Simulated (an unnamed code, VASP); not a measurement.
## Two plane-wave programs on ZrO2

Contents of INCAR:

```
  PREC = Accurate
  ENCUT = 600
  EDIFF = 1E-6
  ISMEAR = 0
  SIGMA = 0.05
  LREAL = F
  LASPH = T
  NELM = 120
  ALGO = Normal
  ISIF = 2
  LWAVE = F
  LCHARG = F
  GGA = PE
  NBANDS = 19
  GGA_COMPAT = F
```

File KPOINTS:

```
regular mesh
0
Gamma
  8 8 8
```

Contents of POSCAR:

```
ZrO2
1.0
    0.0000000000      2.6462174379      2.5625969669
    2.6462174379      0.0000000000      2.5625969669
    2.6462174379      2.6462174379      0.0000000000
Zr O
1 2
Direct
    0.0000000000      0.0000000000      0.0000000000
    0.2500000000      0.2500000000      0.2500000000
    0.7500000000      0.7500000000      0.7500000000
```

Input for the unnamed code:

```yaml
crystal:
  lattice:
    - [0.0, 2.6462174379, 2.5625969669]
    - [2.6462174379, 0.0, 2.5625969669]
    - [2.6462174379, 2.6462174379, 0.0]
  atoms:
    - { symbol: Zr, position: [0.0, 0.0, 0.0] }
    - { symbol: O, position: [0.25, 0.25, 0.25] }
    - { symbol: O, position: [0.75, 0.75, 0.75] }
basis:
  ecutwfc: 520.0
kpoints:
  mp_grid: { grid: [8, 8, 8] }
hamiltonian:
  xc: pbe
scf:
  occupations: { method: gaussian, width: 0.05 }
output:
  forces: true
  stress: true
  eigenvalues: true
```

Alike in both runs: task single point; functional PBE; k mesh 8 × 8 × 8; occupations gaussian, width 0.05 eV; no spin polarisation.

|  | VASP | unnamed code |
| --- | --- | --- |
| version | VASP 6.6.1 | unnamed code |
| potentials or method | VASP PAW PBE potentials, release 64 (Zr_sv, O), cutoff 600 eV | scalar-relativistic, plane waves, PAW |
| valence electrons in the cell | 24 | 24 |

|  | VASP | unnamed code | unnamed code less VASP |
| --- | --- | --- | --- |
| gap on the k mesh at the Fermi level (eV) | 2.76 | 2.77 | +0.007 |
| least direct gap on the mesh (eV) | 3.22 | 3.23 | +0.006 |
| pressure (GPa) | -14.1 | -14.1 | 0.00 |
| traceless stress, the component that is largest in VASP (GPa) | 8.30 | 8.30 | +0.003 |

With one functional, cell and mesh, what is left measures potentials, basis and numerics.

Run times:

- unnamed code: 1.9 s of wall time on 1 thread of an Arm Neoverse V2, started by `dft run input.yaml --threads 1 --pin off --max-ram 2048MiB --backend cpu --events-out ev --progress --plain --runs-dir out`.

Each run was timed once on a shared host, so it is rough. A time includes anything else that the run computed. The unnamed code was a development build.
